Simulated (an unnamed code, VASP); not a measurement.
# Two plane-wave programs on LiH

```
Li H
1.0
    -1.40422    2.43152    0.00103
    -2.80860   -0.00010    0.00004
    -1.40445    0.81455    9.53268
Li H
4 4
Direct
  0.00693 0.99824 0.00001
  0.49810 0.50040 0.50001
  0.08206 0.08593 0.74274
  0.91295 0.91508 0.25729
  0.20623 0.20778 0.37848
  0.79066 0.79314 0.62150
  0.37719 0.37570 0.87149
  0.62588 0.62373 0.12849
```

Change from the starting cell: cell x1, atoms moved at random (sigma 0.1 Å) and cell strained at random (1.5 %), then relaxed without symmetry.

Alike in both runs: functional PBE; k mesh 6 × 6 × 6; occupations gaussian, width 0.1 eV; no spin polarisation.

The unnamed code relaxed the structure, and its values are those at the end. VASP's run is a single point on that final structure, the one shown.

|  | VASP | unnamed code |
| --- | --- | --- |
| version | VASP 6.6.1 | unnamed code |
| potentials or method | VASP PAW PBE potentials, release 64 (Li_sv, H) | scalar-relativistic, plane waves, PAW |
| plane-wave cutoff (eV) | 520 | 420 |
| valence electrons in the cell | 16 | 16 |

```csv
,VASP,unnamed code,unnamed code less VASP
gap on the k mesh at the Fermi level (eV),3.61,3.62,+0.003
least direct gap on the mesh (eV),3.70,3.70,+0.006
```

The k mesh is coarse, so the values compare programs but aren't converged. Noted on VASP's run: the cutoff is under 1.25 times that of the potentials, so the pressure is a little rough.

Cost of the runs:

|  | unnamed code | VASP |
| --- | --- | --- |
| wall time | 13 s | not given |
| run on | 4 threads | 1 core |
| processor | Arm Neoverse V2 | Intel Xeon 6975P-C (Granite Rapids) |
| launch command | `dft run input.yaml --threads 4 --pin off --max-ram 8192MiB --backend cpu --events-out ev --progress --plain --runs-dir out` | `mpirun -np 1 vasp_std > vasp.out` |

Each time is that of a single run on a host shared with other jobs, which can slow it. The unnamed code's time covers its whole relaxation, of 5 steps. The unnamed code was a development build.
